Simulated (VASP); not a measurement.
# Be (P6_3/mmc) in VASP: a series of runs

The runs below take Be through single point, relaxation of cell and atoms, with PBE+D3(BJ).

Program: VASP 6.6.1. These are calculated values, not measurements. Logs are shortened: lines on timing, memory, paths and dates and some standing lists are left out, and cuts for length are marked.

## 1. The cell of the first run

It takes space group P6_3/mmc (No. 194, hexagonal). The conventional cell has a = 2.214 Å, b = 2.214 Å, c = 3.500 Å, α = 90.00°, β = 90.00°, γ = 120.00°. Be (site symmetry -6m2) has 12 Be at 2.17 to 2.21 Å within 2.9 Å.

## 2. Single point, PBE+D3(BJ)

Input file INCAR:

```
SYSTEM = Be
PREC     = Accurate       ! precision mode
ENCUT    = 600            ! plane-wave cutoff, eV
EDIFF    = 1E-6           ! SCF threshold, eV
ISMEAR   = 0              ! smearing method
SIGMA    = 0.1            ! smearing width, eV
LREAL    = .FALSE.        ! projectors in reciprocal space
LASPH    = .TRUE.         ! aspherical terms in the spheres
NELM     = 120            ! most SCF steps
ALGO     = Normal         ! electronic algorithm
ISIF     = 2              ! what is computed and relaxed
LWAVE    = .FALSE.        ! write WAVECAR
LCHARG   = .TRUE.         ! write CHGCAR
GGA      = PE             ! functional
IVDW     = 12             ! dispersion correction
LELF     = .TRUE.         ! ELF
LVHAR    = .TRUE.       
NBANDS   = 9              ! bands
GGA_COMPAT= .FALSE.
```

Input file KPOINTS:

```
regular mesh
0
G
  21 21 12
  0 0 0
```

Input file POSCAR:

```
Be
1.0
    2.2142405267      0.0000000000      0.0000000000
   -1.1071202634      1.9175885462      0.0000000000
    0.0000000000      0.0000000000      3.4997503670
Be
2
Direct
    0.3333333333      0.6666666667      0.2500000000
    0.6666666667      0.3333333333      0.7500000000
```

Potentials or basis: VASP PAW PBE potentials, release 64 (Be).

Launch:

```
cat potpaw_PBE.64/Be/POTCAR > POTCAR
mpirun -np 1 vasp_std > vasp.out
```

OUTCAR:

```text
SYSTEM = Be
   PREC = Accurate
   ENCUT = 600
   EDIFF = 1E-6
   ISMEAR = 0
   LREAL = .FALSE.
   LASPH = .TRUE.
   NELM = 120
   ISIF = 2
   GGA = PE
   IVDW = 12
 IVDW          = 12

 ion  position               nearest neighbor table
   1  0.333  0.667  0.250-   2 2.17   2 2.17   2 2.17   2 2.17   2 2.17   2 2.17
   2  0.667  0.333  0.750-   1 2.17   1 2.17   1 2.17   1 2.17   1 2.17   1 2.17

  LATTYP: Found a hexagonal cell.
 ALAT       =     2.2142405267
 C/A-ratio  =     1.5805646789

  Lattice vectors:

 A1 = (   2.2142405267,   0.0000000000,   0.0000000000)
 A2 = (  -1.1071202634,   1.9175885462,   0.0000000000)
 A3 = (   0.0000000000,   0.0000000000,   3.4997503670)

Analysis of symmetry for initial positions (statically):
=====================================================================
 Subroutine PRICEL returns:
 Original cell was already a primitive cell.

 Routine SETGRP: Setting up the symmetry group for a
 hexagonal supercell.

 Subroutine GETGRP returns: Found 24 space group operations
 (whereof 12 operations were pure point group operations)
 out of a pool of 24 trial point group operations.

The static configuration has the point symmetry D_3d.
 The point group associated with its full space group is D_6h.

Analysis of symmetry for dynamics (positions and initial velocities):
=====================================================================
 Subroutine PRICEL returns:
 Original cell was already a primitive cell.

 Routine SETGRP: Setting up the symmetry group for a
 hexagonal supercell.

 Subroutine GETGRP returns: Found 24 space group operations
 (whereof 12 operations were pure point group operations)
 out of a pool of 24 trial point group operations.

The dynamic configuration has the point symmetry D_3d.
 The point group associated with its full space group is D_6h.

 Subroutine INISYM returns: Found 24 space group operations
 (whereof 12 operations are pure point group operations),
 and found     1 'primitive' translations

----------------------------------------------------------------------------------------

                                     Primitive cell

  volume of cell :      14.8599

  direct lattice vectors                    reciprocal lattice vectors
     2.214240527  0.000000000  0.000000000     0.451622120  0.260744152  0.000000000
    -1.107120263  1.917588546  0.000000000     0.000000000  0.521488305  0.000000000
     0.000000000  0.000000000  3.499750367     0.000000000  0.000000000  0.285734665

  length of vectors
     2.214240527  2.214240527  3.499750367     0.521488305  0.521488305  0.285734665

  position of ions in fractional coordinates (direct lattice)
     0.333333333  0.666666667  0.250000000
     0.666666667  0.333333333  0.750000000

  ion indices of the primitive-cell ions
   primitive index   ion index
                 1           1
                 2           2

----------------------------------------------------------------------------------------

 KPOINTS: regular mesh

Automatic generation of k-mesh.
 Grid dimensions read from file:
 generate k-points for:   21   21   12

 Generating k-lattice:

  Cartesian coordinates                     Fractional coordinates (reciprocal lattice)
     0.021505815  0.012416388  0.000000000     0.047619048  0.000000000  0.000000000
     0.000000000  0.024832776  0.000000000     0.000000000  0.047619048  0.000000000
     0.000000000  0.000000000  0.023811222     0.000000000  0.000000000  0.083333333

  Length of vectors
     0.024832776  0.024832776  0.023811222

  Shift w.r.t. Gamma in fractional coordinates (k-lattice)
     0.000000000  0.000000000  0.000000000

 Subroutine IBZKPT returns following result:
 ===========================================

 Found    336 irreducible k-points:

 Following reciprocal coordinates:
            Coordinates               Weight
  0.000000  0.000000  0.000000      1.000000
  0.047619  0.000000  0.000000      6.000000
  0.095238  0.000000  0.000000      6.000000
  0.142857  0.000000  0.000000      6.000000
  0.190476  0.000000  0.000000      6.000000
  0.238095  0.000000  0.000000      6.000000
[... 16 lines left out ...]
  0.142857  0.095238  0.000000     12.000000
  0.190476  0.095238  0.000000     12.000000
 [... further k-points ...]
   k-points           NKPTS =    336   k-points in BZ     NKDIM =    336   number of bands    NBANDS=      9
   number of dos      NEDOS =    301   number of ions     NIONS =      2
   total plane-waves  NPLWV =   9072
   dimension x,y,z NGX =    18 NGY =   18 NGZ =   28
   dimension x,y,z NGXF=    36 NGYF=   36 NGZF=   56
   ions per type =               2
   NGX,Y,Z   is equivalent  to a cutoff of  13.51, 13.51, 13.30 a.u.
   NGXF,Y,Z  is equivalent  to a cutoff of  27.03, 27.03, 26.60 a.u.
 SYSTEM =  Be
   PREC   = accura    normal or accurate (medium, high low for compatibility)
   ISTART =      0    job   : 0-new  1-cont  2-samecut
   ICHARG =      2    charge: 1-file 2-atom 10-const
   ISPIN  =      1    spin polarized calculation?
   LNONCOLLINEAR =      F non collinear calculations
   LSORBIT =      F    spin-orbit coupling
   LASPH  =      T    aspherical Exc in radial PAW
   ENCUT  =  600.0 eV  44.10 Ry    6.64 a.u.   4.42  4.42  6.99*2*pi/ulx,y,z
   NELM   =    120;   NELMIN=  2; NELMDL= -5     # of ELM steps
   EDIFF  = 0.1E-05   stopping-criterion for ELM
   LREAL  =      F    real-space projection
   EDIFFG = 0.1E-04   stopping-criterion for IOM
   NSW    =      0    number of steps for IOM
   IBRION =     -1    ionic relax: 0-MD 1-quasi-New 2-CG
   NFREE  =      0    steps in history (QN), initial steepest desc. (CG)
   ISIF   =      2    stress and relaxation
   ISYM   =      2    0-nonsym 1-usesym 2-fastsym
   POTIM  = 0.5000    time-step for ionic-motion
   TEBEG  =    0.0;   TEEND  =   0.0 temperature during run
   PSTRESS=    0.0 pullay stress
   NELECT =       4.0000    total number of electrons
   NUPDOWN=      -1.0000    fix difference up-down
   EMIN   =  10.00;   EMAX   =-10.00  energy-range for DOS
   EFERMI =   0.00;   METHOD = LEGACY
   ISMEAR =     0;   SIGMA  =   0.10  broadening in eV -4-tet -1-fermi 0-gaus
   EFERMI_NEDOS =   21; number of points for ismear=-14 and -15
   IALGO  =     38    algorithm
   IMIX   =      4    mixing-type and parameters
     AMIX     =   0.40;   BMIX     =  1.00
     AMIX_MAG =   1.60;   BMIX_MAG =  1.00
  volume/ion in A,a.u.               =       7.43        50.14
  Fermi-wavevector in a.u.,A,eV,Ry     =   1.057034  1.997505 15.202081  1.117321
  Thomas-Fermi vector in A             =   2.192292
   LORBIT       =      0    0 simple, 1 ext, 2 COOP (PROOUT), +10 PAW based schemes
   GGA     = PE    functional components
   LHFCALC =     F    Hartree Fock is set to
   AEXX    =    0.0000 exact exchange contribution
   IVDW    =    12    specifies the selected vdW correction
   LEPSILON=     F    determine dielectric tensor
   LRPA    =     F    only Hartree local field effects (RPA)
 non-spin polarized calculation
 Gauss-broadening in eV      SIGMA  =   0.10
  energy-cutoff  :      600.00
  volume of cell :       14.86
 maximum number of plane-waves:       515
 NGX is ok and might be reduce to    18

 number of electron       4.0000000 magnetization

 Free energy of the ion-electron system (eV)
  ---------------------------------------------------
  ext. energy  EPLUGINS =         0.00000000
  ---------------------------------------------------
  free energy    TOTEN  =        -7.50547742 eV

  energy without entropy =       -7.50407070  energy(sigma->0) =       -7.50477406

 E-fermi :   7.5914     XC(G=0): -10.8117

 val. band max:        7.5807553131   @ k =   0.3333   0.0476   0.0000
 cond. band min:       7.6246288447   @ k =   0.3333   0.2857   0.0833
 fundamental gap:      0.0438735316
 Fermi energy:         7.5913507622

 k-point     1 :       0.0000    0.0000    0.0000
  band No.  band energies     occupation
      1      -4.1500      2.00000
      2       2.8402      2.00000
      3       8.8088      0.00000
      4      24.4203      0.00000
      5      24.4203      0.00000
      6      27.3727      0.00000
      7      27.3727      0.00000
      8      29.4591      0.00000
      9      35.7558      0.00000

 k-point     2 :       0.0476    0.0000    0.0000
  band No.  band energies     occupation
      1      -4.0832      2.00000
      2       2.9297      2.00000
      3       8.8254      0.00000
      4      23.8365      0.00000
      5      23.9629      0.00000
      6      27.3869      0.00000
      7      27.6303      0.00000
      8      29.3379      0.00000
      9      34.5670      0.00000

 k-point     3 :       0.0952    0.0000    0.0000
  band No.  band energies     occupation
      1      -3.8827      2.00000
      2       3.1979      2.00000
      3       8.8722      0.00000
      4      22.3561      0.00000
      5      22.9925      0.00000
      6      27.3790      0.00000
      7      27.9635      0.00000
      8      28.9227      0.00000
      9      32.7070      0.00000

 k-point     4 :       0.1429    0.0000    0.0000
  band No.  band energies     occupation
      1      -3.5482      2.00000
      2       3.6443      2.00000
      3       8.9371      0.00000
      4      20.4424      0.00000
      5      21.9130      0.00000
      6      27.2483      0.00000
      7      27.9692      0.00000
      8      28.0710      0.00000
      9      30.7237      0.00000

 k-point     5 :       0.1905    0.0000    0.0000
  band No.  band energies     occupation
      1      -3.0796      2.00000
      2       4.2677      2.00000
      3       8.9888      0.00000
      4      18.4403      0.00000
      5      20.8755      0.00000
      6      26.6473      0.00000
      7      26.6849      0.00000
      8      27.6523      0.00000
      9      29.1421      0.00000

 k-point     6 :       0.2381    0.0000    0.0000
  band No.  band energies     occupation
      1      -2.4770      2.00000
      2       5.0662      2.00000
      3       8.9549      0.00000
      4      16.5959      0.00000
      5      19.9410      0.00000
      6      24.7190      0.00000
      7      25.2843      0.00000
      8      27.1669      0.00000
      9      28.4884      0.00000
[... 169 lines left out ...]
 k-point    21 :       0.4762    0.0476    0.0000
  band No.  band energies     occupation
      1       2.3796      2.00000
      2       4.4167      2.00000
      3      11.3929      0.00000
      4      14.3023      0.00000
      5      14.6791      0.00000
      6      16.0929      0.00000
      7      19.3085      0.00000
      8      25.2237      0.00000
      9      28.7608      0.00000

 k-point    22 :       0.0952    0.0952    0.0000
  band No.  band energies     occupation
      1      -3.3471      2.00000
      2       3.9118      2.00000
      3       8.9776      0.00000
      4      19.9331      0.00000
      5      20.6921      0.00000
      6      27.2402      0.00000
      7      27.5819      0.00000
      8      27.6097      0.00000
      9      31.6047      0.00000

 k-point    23 :       0.1429    0.0952    0.0000
  band No.  band energies     occupation
      1      -2.8777      2.00000
      2       4.5344      2.00000
      3       9.0372      0.00000
      4      18.0797      0.00000
      5      19.6102      0.00000
      6      26.3254      0.00000
      7      26.6392      0.00000
      8      27.0071      0.00000
      9      30.9440      0.00000

 k-point    24 :       0.1905    0.0952    0.0000
  band No.  band energies     occupation
      1      -2.2738      2.00000
      2       5.3319      2.00000
      3       9.0348      0.00000
      4      16.2244      0.00000
      5      18.6628      0.00000
      6      24.5973      0.00000
      7      25.4567      0.00000
      8      26.4982      0.00000
      9      30.3623      0.00000

 [... further k-points ...]

------------------------ aborting loop because EDIFF is reached ----------------------------------------

 Edisp (eV)   -0.75743

 E8    (eV) :    -0.2627

  FORCE on cell =-STRESS in cart. coord.  units (eV):
  Direction    XX          YY          ZZ          XY          YZ          ZX
  --------------------------------------------------------------------------------------
  -------------------------------------------------------------------------------------
  Total       0.01700     0.01700     0.02200    -0.00000     0.00000     0.00000
  in kB       1.83311     1.83311     2.37152    -0.00000     0.00000     0.00000
  external pressure =        2.01 kB  Pullay stress =        0.00 kB

 VOLUME and BASIS-vectors are now :
 -----------------------------------------------------------------------------
  energy-cutoff  :      600.00
  volume of cell :       14.86
      direct lattice vectors                 reciprocal lattice vectors
     2.214240527  0.000000000  0.000000000     0.451622120  0.260744152  0.000000000
    -1.107120263  1.917588546  0.000000000     0.000000000  0.521488305  0.000000000
     0.000000000  0.000000000  3.499750367     0.000000000  0.000000000  0.285734665

 POSITION                                       TOTAL-FORCE (eV/Angst)
 -----------------------------------------------------------------------------------
     -0.00000      1.27839      0.87494         0.000000      0.000000      0.000000
      1.10712      0.63920      2.62481        -0.000000     -0.000000      0.000000
 -----------------------------------------------------------------------------------
    total drift:                                0.000000     -0.000000      0.000000

  FREE ENERGIE OF THE ION-ELECTRON SYSTEM (eV)
  ---------------------------------------------------
  free  energy   TOTEN  =        -8.2629092384 eV

  energy  without entropy=       -8.2615025197  energy(sigma->0) =       -8.26220588
```

It took 24 s on 1 thread of Intel Xeon Platinum 8375C at 2.90GHz (Ice Lake), shared host; peak memory 0.17 GiB.

What came out:

```
Free energy                : -8.2629 eV
Pressure                   : 0.2 GPa
Band gap on the k mesh     : zero (bands 2 and 3 overlap by 2.15 eV)
Dispersion energy per atom : -0.379 eV
```

(Part 1 of 2 ends here.)

The gap in the log of VASP goes by the Fermi energy; the results here count the filled bands.